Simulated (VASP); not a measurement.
# Be (P4_2/mnm) in VASP: a series of runs

Be is run at these levels: PBE; tasks: single point.

Everything below comes from runs of VASP 6.6.1. Logs are shortened: lines on timing, memory, paths and dates and some standing lists are left out, and cuts for length are marked.

## Step 1: The cell of the first run

It takes space group P4_2/mnm (No. 136, tetragonal). The conventional cell has a = 3.706 Å, b = 3.706 Å, c = 2.332 Å, α = 90.00°, β = 90.00°, γ = 90.00°. Within 2.8 Å of Be (site symmetry m2m) lie 13 Be at 2.12 to 2.67 Å.

## Step 2: Single point, PBE

INCAR

```
  ALGO = Normal
  EDIFF = 1E-6
  ENCUT = 600
  GGA = PE
  GGA_COMPAT = False
  ISIF = 2
  ISMEAR = -1
  LASPH = True
  LCHARG = False
  LREAL = False
  LWAVE = False
  NBANDS = 12
  NELM = 120
  PREC = Accurate
  SIGMA = 0.1
```

KPOINTS

```
k-points
0
Gamma
  8 8 14
```

POSCAR

```
Be
1.0
    3.7060845351      0.0000000000      0.0000000000
    0.0000000000      3.7060845351      0.0000000000
    0.0000000000      0.0000000000      2.3316975647
Be
4
Direct
    0.2974080000      0.2974080000      0.0000000000
    0.7025920000      0.7025920000      0.0000000000
    0.2025920000      0.7974080000      0.5000000000
    0.7974080000      0.2025920000      0.5000000000
```

Potentials or basis: VASP PAW PBE potentials, release 64 (Be).

The run is started by

```sh
cat potpaw_PBE.64/Be/POTCAR > POTCAR
mpirun -np 1 vasp_std > vasp.out
```

OUTCAR:

```text
EDIFF = 1E-6
   ENCUT = 600
   GGA = PE
   ISIF = 2
   ISMEAR = -1
   LASPH = True
   LREAL = False
   NELM = 120
   PREC = Accurate

 ion  position               nearest neighbor table
   1  0.297  0.297  0.000-   2 2.12   3 2.22   4 2.22   3 2.22   4 2.22   3 2.22   3 2.22   4 2.22
                             4 2.22
   2  0.703  0.703  0.000-   1 2.12   3 2.22   4 2.22   3 2.22   4 2.22   4 2.22   4 2.22   3 2.22
                             3 2.22
   3  0.203  0.797  0.500-   4 2.12   2 2.22   1 2.22   1 2.22   2 2.22   1 2.22   1 2.22   2 2.22
                             2 2.22
   4  0.797  0.203  0.500-   3 2.12   2 2.22   1 2.22   1 2.22   2 2.22   2 2.22   2 2.22   1 2.22
                             1 2.22

  LATTYP: Found a simple tetragonal cell.
 ALAT       =     3.7060845351
 C/A-ratio  =     0.6291539069

  Lattice vectors:

 A1 = (   3.7060845351,   0.0000000000,   0.0000000000)
 A2 = (   0.0000000000,   3.7060845351,   0.0000000000)
 A3 = (   0.0000000000,   0.0000000000,   2.3316975647)

Analysis of symmetry for initial positions (statically):
=====================================================================
 Subroutine PRICEL returns:
 Original cell was already a primitive cell.

 Routine SETGRP: Setting up the symmetry group for a
 simple tetragonal supercell.

 Subroutine GETGRP returns: Found 16 space group operations
 (whereof  8 operations were pure point group operations)
 out of a pool of 16 trial point group operations.

The static configuration has the point symmetry D_2h.
 The point group associated with its full space group is D_4h.

Analysis of symmetry for dynamics (positions and initial velocities):
=====================================================================
 Subroutine PRICEL returns:
 Original cell was already a primitive cell.

 Routine SETGRP: Setting up the symmetry group for a
 simple tetragonal supercell.

 Subroutine GETGRP returns: Found 16 space group operations
 (whereof  8 operations were pure point group operations)
 out of a pool of 16 trial point group operations.

The dynamic configuration has the point symmetry D_2h.
 The point group associated with its full space group is D_4h.

 Subroutine INISYM returns: Found 16 space group operations
 (whereof  8 operations are pure point group operations),
 and found     1 'primitive' translations

----------------------------------------------------------------------------------------

                                     Primitive cell

  volume of cell :      32.0260

  direct lattice vectors                    reciprocal lattice vectors
     3.706084535  0.000000000  0.000000000     0.269826549  0.000000000  0.000000000
     0.000000000  3.706084535  0.000000000     0.000000000  0.269826549  0.000000000
     0.000000000  0.000000000  2.331697565     0.000000000  0.000000000  0.428872087

  length of vectors
     3.706084535  3.706084535  2.331697565     0.269826549  0.269826549  0.428872087

  position of ions in fractional coordinates (direct lattice)
     0.297408000  0.297408000  0.000000000
     0.702592000  0.702592000  0.000000000
     0.202592000  0.797408000  0.500000000
     0.797408000  0.202592000  0.500000000

  ion indices of the primitive-cell ions
   primitive index   ion index
                 1           1
                 2           2
                 3           3
                 4           4

----------------------------------------------------------------------------------------

 KPOINTS: k-points

Automatic generation of k-mesh.
 Grid dimensions read from file:
 generate k-points for:    8    8   14

 Generating k-lattice:

  Cartesian coordinates                     Fractional coordinates (reciprocal lattice)
     0.033728319  0.000000000  0.000000000     0.125000000  0.000000000  0.000000000
     0.000000000  0.033728319  0.000000000     0.000000000  0.125000000  0.000000000
     0.000000000  0.000000000  0.030633720     0.000000000  0.000000000  0.071428571

  Length of vectors
     0.033728319  0.033728319  0.030633720

  Shift w.r.t. Gamma in fractional coordinates (k-lattice)
     0.000000000  0.000000000  0.000000000

 Subroutine IBZKPT returns following result:
 ===========================================

 Found    120 irreducible k-points:

 Following reciprocal coordinates:
            Coordinates               Weight
  0.000000  0.000000  0.000000      1.000000
  0.125000  0.000000  0.000000      4.000000
  0.250000  0.000000  0.000000      4.000000
  0.375000  0.000000  0.000000      4.000000
  0.500000  0.000000  0.000000      2.000000
  0.125000  0.125000  0.000000      4.000000
[... 16 lines left out ...]
  0.375000  0.125000  0.071429     16.000000
  0.500000  0.125000  0.071429      8.000000
 [... further k-points ...]
   k-points           NKPTS =    120   k-points in BZ     NKDIM =    120   number of bands    NBANDS=     12
   number of dos      NEDOS =    301   number of ions     NIONS =      4
   total plane-waves  NPLWV =  18000
   dimension x,y,z NGX =    30 NGY =   30 NGZ =   20
   dimension x,y,z NGXF=    60 NGYF=   60 NGZF=   40
   ions per type =               4
   NGX,Y,Z   is equivalent  to a cutoff of  13.46, 13.46, 14.26 a.u.
   NGXF,Y,Z  is equivalent  to a cutoff of  26.91, 26.91, 28.52 a.u.
 SYSTEM =  unknown system
   PREC   = accura    normal or accurate (medium, high low for compatibility)
   ISTART =      0    job   : 0-new  1-cont  2-samecut
   ICHARG =      2    charge: 1-file 2-atom 10-const
   ISPIN  =      1    spin polarized calculation?
   LNONCOLLINEAR =      F non collinear calculations
   LSORBIT =      F    spin-orbit coupling
   LASPH  =      T    aspherical Exc in radial PAW
   ENCUT  =  600.0 eV  44.10 Ry    6.64 a.u.   7.40  7.40  4.66*2*pi/ulx,y,z
   NELM   =    120;   NELMIN=  2; NELMDL= -5     # of ELM steps
   EDIFF  = 0.1E-05   stopping-criterion for ELM
   LREAL  =      F    real-space projection
   EDIFFG = 0.1E-04   stopping-criterion for IOM
   NSW    =      0    number of steps for IOM
   IBRION =     -1    ionic relax: 0-MD 1-quasi-New 2-CG
   NFREE  =      0    steps in history (QN), initial steepest desc. (CG)
   ISIF   =      2    stress and relaxation
   ISYM   =      2    0-nonsym 1-usesym 2-fastsym
   POTIM  = 0.5000    time-step for ionic-motion
   TEBEG  =    0.0;   TEEND  =   0.0 temperature during run
   PSTRESS=    0.0 pullay stress
   NELECT =       8.0000    total number of electrons
   NUPDOWN=      -1.0000    fix difference up-down
   EMIN   =  10.00;   EMAX   =-10.00  energy-range for DOS
   EFERMI =   0.00;   METHOD = LEGACY
   ISMEAR =    -1;   SIGMA  =   0.10  broadening in eV -4-tet -1-fermi 0-gaus
   EFERMI_NEDOS =   21; number of points for ismear=-14 and -15
   IALGO  =     38    algorithm
   IMIX   =      4    mixing-type and parameters
     AMIX     =   0.40;   BMIX     =  1.00
     AMIX_MAG =   1.60;   BMIX_MAG =  1.00
  volume/ion in A,a.u.               =       8.01        54.03
  Fermi-wavevector in a.u.,A,eV,Ry     =   1.031028  1.948361 14.463253  1.063019
  Thomas-Fermi vector in A             =   2.165156
   LORBIT       =      0    0 simple, 1 ext, 2 COOP (PROOUT), +10 PAW based schemes
   GGA     = PE    functional components
   LHFCALC =     F    Hartree Fock is set to
   AEXX    =    0.0000 exact exchange contribution
   IVDW    =     0    specifies the selected vdW correction
   LEPSILON=     F    determine dielectric tensor
   LRPA    =     F    only Hartree local field effects (RPA)
 non-spin polarized calculation
  energy-cutoff  :      600.00
  volume of cell :       32.03
 maximum number of plane-waves:      1092
 NGX is ok and might be reduce to    30

 number of electron       8.0000000 magnetization

 Free energy of the ion-electron system (eV)
  ---------------------------------------------------
  ext. energy  EPLUGINS =         0.00000000
  ---------------------------------------------------
  free energy    TOTEN  =       -14.84153448 eV

  energy without entropy =      -14.82845932  energy(sigma->0) =      -14.83499690

 E-fermi :   6.8266     XC(G=0): -10.5626

 val. band max:        6.8191684539   @ k =   0.2500   0.0000   0.3571
 cond. band min:       6.8578036104   @ k =   0.2500   0.0000   0.2857
 fundamental gap:      0.0386351565
 Fermi energy:         6.8265925080

 k-point     1 :       0.0000    0.0000    0.0000
  band No.  band energies     occupation
      1      -4.3584      2.00000
      2       1.9877      2.00000
      3       2.5519      2.00000
      4       6.0287      1.99932
      5       6.0287      1.99932
      6      12.0335      0.00000
      7      12.0335      0.00000
      8      14.4876      0.00000
      9      15.0014      0.00000
     10      17.5358      0.00000
     11      22.2239      0.00000
     12      22.2239      0.00000

 k-point     2 :       0.1250    0.0000    0.0000
  band No.  band energies     occupation
      1      -4.2324      2.00000
      2       1.4302      2.00000
      3       2.4512      2.00000
      4       5.9865      1.99955
      5       6.9370      0.49792
      6      10.8691      0.00000
      7      11.8735      0.00000
      8      15.1567      0.00000
      9      15.9713      0.00000
     10      18.1885      0.00000
     11      21.5522      0.00000
     12      22.3561      0.00000
[... 301 lines left out ...]
 k-point    23 :       0.3750    0.1250    0.0714
  band No.  band energies     occupation
      1      -2.9925      2.00000
      2      -0.9913      2.00000
      3       2.7980      2.00000
      4       4.7302      2.00000
      5       9.1095      0.00000
      6      10.1590      0.00000
      7      13.6988      0.00000
      8      15.6634      0.00000
      9      17.9555      0.00000
     10      18.8948      0.00000
     11      21.1425      0.00000
     12      22.1123      0.00000

 k-point    24 :       0.5000    0.1250    0.0714
  band No.  band energies     occupation
      1      -2.1116      2.00000
      2      -2.1116      2.00000
      3       3.6849      2.00000
      4       3.6849      2.00000
      5       9.6115      0.00000
      6       9.6115      0.00000
      7      16.2143      0.00000
      8      16.2143      0.00000
      9      16.8917      0.00000
     10      16.8917      0.00000
     11      22.6956      0.00000
     12      22.7012      0.00000

 [... further k-points ...]

------------------------ aborting loop because EDIFF is reached ----------------------------------------

  FORCE on cell =-STRESS in cart. coord.  units (eV):
  Direction    XX          YY          ZZ          XY          YZ          ZX
  --------------------------------------------------------------------------------------
  -------------------------------------------------------------------------------------
  Total        0.4787042      0.4787042     -0.9402827      0.0000000      0.0000000      0.0000000
  in kB       23.9483165     23.9483165    -47.0398743      0.0000000      0.0000000      0.0000000
  external PRESSURE =       0.2855862 kB  Pullay stress =       0.0000000 kB

 VOLUME and BASIS-vectors are now :
 -----------------------------------------------------------------------------
  energy-cutoff  :      600.00
  volume of cell :       32.03
      direct lattice vectors                 reciprocal lattice vectors
     3.706084535  0.000000000  0.000000000     0.269826549  0.000000000  0.000000000
     0.000000000  3.706084535  0.000000000     0.000000000  0.269826549  0.000000000
     0.000000000  0.000000000  2.331697565     0.000000000  0.000000000  0.428872087

 POSITION                                       TOTAL-FORCE (eV/Angst)
 -----------------------------------------------------------------------------------
      1.10222      1.10222      0.00000        -0.093384     -0.093384     -0.000000
      2.60387      2.60387      0.00000         0.093384      0.093384      0.000000
      0.75082      2.95526      1.16585         0.093384     -0.093384      0.000000
      2.95526      0.75082      1.16585        -0.093384      0.093384      0.000000
 -----------------------------------------------------------------------------------
    total drift:                                0.000000      0.000000      0.000000

  FREE ENERGIE OF THE ION-ELECTRON SYSTEM (eV)
  ---------------------------------------------------
  free  energy   TOTEN  =       -14.8415344823 eV

  energy  without entropy=      -14.8284593232  energy(sigma->0) =      -14.83499690
```

It took 56 s on 1 thread of Intel Xeon 8259CL, shared host; peak memory 0.17 GiB.

Results:

```yaml
Free_energy: -14.8415 eV
Pressure: 0.0 GPa
Largest_force: 0.132 eV/Å
Band_gap_on_the_k_mesh: zero (bands 4 and 5 overlap by 1.90 eV)
```

Forces on the atoms (eV/Å):
```
Be  -0.093 -0.093  0.000
Be   0.093  0.093  0.000
Be   0.093 -0.093  0.000
Be  -0.093  0.093  0.000
```

Stress tensor (GPa, compression positive):
```
 2.39  0.00  0.00
 0.00  2.39  0.00
 0.00  0.00 -4.70
```

Caveat: the stress differs along the axes, from -5 to 2 GPa.

## Step 3: Single point, PBE

INCAR

```
PREC = Accurate
ENCUT = 600
EDIFF = 1E-6
ISMEAR = -1
SIGMA = 0.1
LREAL = F
LASPH = T
NELM = 120
ALGO = Normal
ISIF = 2
LWAVE = F
LCHARG = F
GGA = PE
NBANDS = 12
GGA_COMPAT = F
```

KPOINTS

```
regular mesh
0
Gamma
  8 8 14
```

POSCAR

```
Be
1.0
    3.6670702215      0.0000000000      0.0000000000
    0.0000000000      3.6670702215      0.0000000000
    0.0000000000      0.0000000000      2.3815758007
Be
4
Direct
    0.2974080000      0.2974080000      0.0000000000
    0.7025920000      0.7025920000      0.0000000000
    0.2025920000      0.7974080000      0.5000000000
    0.7974080000      0.2025920000      0.5000000000
```

Potentials or basis: VASP PAW PBE potentials, release 64 (Be).

The run is started by

```sh
cat potpaw_PBE.64/Be/POTCAR > POTCAR
mpirun -np 1 vasp_std > vasp.out
```

Run time: 55 s. Hardware: 1 thread of Intel Xeon 8259CL, shared host; peak memory 0.17 GiB.

Results (log left out):

```yaml
Free_energy: -14.7959 eV
Pressure: 0.1 GPa
Largest_force: 0.249 eV/Å
Band_gap_on_the_k_mesh: zero (bands 4 and 5 overlap by 1.77 eV)
```

Forces in eV/Å, atoms in the order of the input:
```
Be  -0.176 -0.176  0.000
Be   0.176  0.176  0.000
Be   0.176 -0.176  0.000
Be  -0.176  0.176  0.000
```

Stress tensor (GPa, compression positive):
```
 4.99  0.00  0.00
 0.00  4.99  0.00
 0.00  0.00 -9.56
```

Levels at points of the mesh, in eV from the Fermi level:
| k point | band 1 | band 2 | band 3 | band 4 | band 5 | band 6 | band 7 | band 8 | band 9 |
| --- | --- | --- | --- | --- | --- | --- | --- | --- | --- |
| (0.00, 0.00, 0.00) | -11.27 | -4.78 | -4.22 | -0.64 | -0.64 | 5.51 | 5.51 | 7.14 | 7.85 |
| (0.50, 0.00, 0.00) | -9.22 | -9.22 | -2.37 | -2.37 | 1.92 | 1.92 | 9.65 | 9.65 | 9.83 |
| (0.50, 0.50, 0.00) | -7.13 | -7.13 | -7.12 | -7.12 | 9.13 | 9.13 | 10.11 | 10.11 | 11.77 |
| (0.00, 0.00, 0.50) | -6.33 | -6.33 | 1.13 | 1.13 | 1.42 | 1.42 | 2.21 | 2.21 | 7.31 |
| (0.50, 0.00, 0.50) | -4.86 | -4.86 | -3.85 | -3.85 | 3.40 | 3.40 | 4.78 | 4.78 | 7.09 |
| (0.50, 0.50, 0.50) | -4.08 | -4.08 | -3.77 | -3.77 | 1.27 | 1.27 | 1.30 | 1.30 | 12.54 |

Caveat: the stress differs along the axes, from -10 to 5 GPa.

## Step 4: Single point, PBE

INCAR

```
SYSTEM = Be
PREC = Accurate
ENCUT = 600
EDIFF = 1E-6
ISMEAR = -1
SIGMA = 0.1
LREAL = .False.
LASPH = .True.
NELM = 120
ALGO = Normal
ISIF = 2
LWAVE = .False.
LCHARG = .True.
GGA = PE
LELF = .True.
LVHAR = .True.
NBANDS = 12
GGA_COMPAT = .False.
```

KPOINTS

```
Automatic mesh
0
Gamma
  8 8 14
  0 0 0
```

POSCAR

```
Be
1.0
    3.6296485265      0.0000000000      0.0000000000
    0.0000000000      3.6296485265      0.0000000000
    0.0000000000      0.0000000000      2.4309370707
Be
4
Direct
    0.2974080000      0.2974080000      0.0000000000
    0.7025920000      0.7025920000      0.0000000000
    0.2025920000      0.7974080000      0.5000000000
    0.7974080000      0.2025920000      0.5000000000
```

The run is started by

```sh
cat potpaw_PBE.64/Be/POTCAR > POTCAR
mpirun -np 1 vasp_std > vasp.out
```

Run time: 56 s. Hardware: 1 thread of Intel Xeon 8259CL, shared host; peak memory 0.17 GiB.

It converged, with:

| Quantity | Value |
| --- | --- |
| Free energy | -14.7221 eV |
| Pressure | 0.4 GPa |
| Largest force | 0.372 eV/Å |
| Band gap on the k mesh | zero (bands 4 and 5 overlap by 1.65 eV) |

Forces on the atoms (eV/Å):
```
Be  -0.263 -0.263  0.000
Be   0.263  0.263  0.000
Be   0.263 -0.263  0.000
Be  -0.263  0.263  0.000
```

Stress tensor (GPa, compression positive):
```
  7.48   0.00   0.00
  0.00   7.48   0.00
  0.00   0.00 -13.71
```

Levels at points of the mesh, in eV from the Fermi level:
| k point | band 1 | band 2 | band 3 | band 4 | band 5 | band 6 | band 7 | band 8 |
| --- | --- | --- | --- | --- | --- | --- | --- | --- |
| (0.00, 0.00, 0.00) | -11.38 | -4.74 | -4.19 | -0.51 | -0.51 | 5.78 | 5.78 | 6.16 |
| (0.50, 0.00, 0.00) | -9.28 | -9.28 | -2.28 | -2.28 | 2.07 | 2.07 | 8.74 | 8.74 |
| (0.50, 0.50, 0.00) | -7.15 | -7.15 | -7.15 | -7.15 | 9.47 | 9.47 | 10.46 | 10.46 |
| (0.00, 0.00, 0.50) | -6.62 | -6.62 | 1.14 | 1.14 | 1.20 | 1.20 | 1.98 | 1.98 |
| (0.50, 0.00, 0.50) | -5.09 | -5.09 | -4.11 | -4.11 | 3.22 | 3.22 | 4.64 | 4.64 |
| (0.50, 0.50, 0.50) | -4.28 | -4.28 | -3.99 | -3.99 | 1.00 | 1.00 | 1.04 | 1.04 |

Caveat: the stress differs along the axes, from -14 to 7 GPa.

## Step 5: The runs side by side

```csv
cell,gap on the mesh (eV),pressure (GPa),largest force (eV/Å)
"a = 3.706, b = 3.706, c = 2.332 Å, 4 atoms",none,0.0,0.13
"a = 3.667, b = 3.667, c = 2.382 Å, 4 atoms",none,0.1,0.25
"a = 3.630, b = 3.630, c = 2.431 Å, 4 atoms",none,0.4,0.37
```

Alike in all rows: task single point; level PBE; potentials or basis VASP PAW PBE potentials, release 64 (Be); no spin polarisation; k mesh 8 × 8 × 14; cutoff (eV) 600; smearing fermi-dirac 0.1 eV.

Caveats: the stress differs along the axes, from -5 to 2 GPa (at least some runs); the stress differs along the axes, from -10 to 5 GPa (at least some runs); the stress differs along the axes, from -14 to 7 GPa (at least some runs).

Absolute energies hang on the potentials; compare differences alone.

The gap in the log of VASP goes by the Fermi energy; the results here count the filled bands.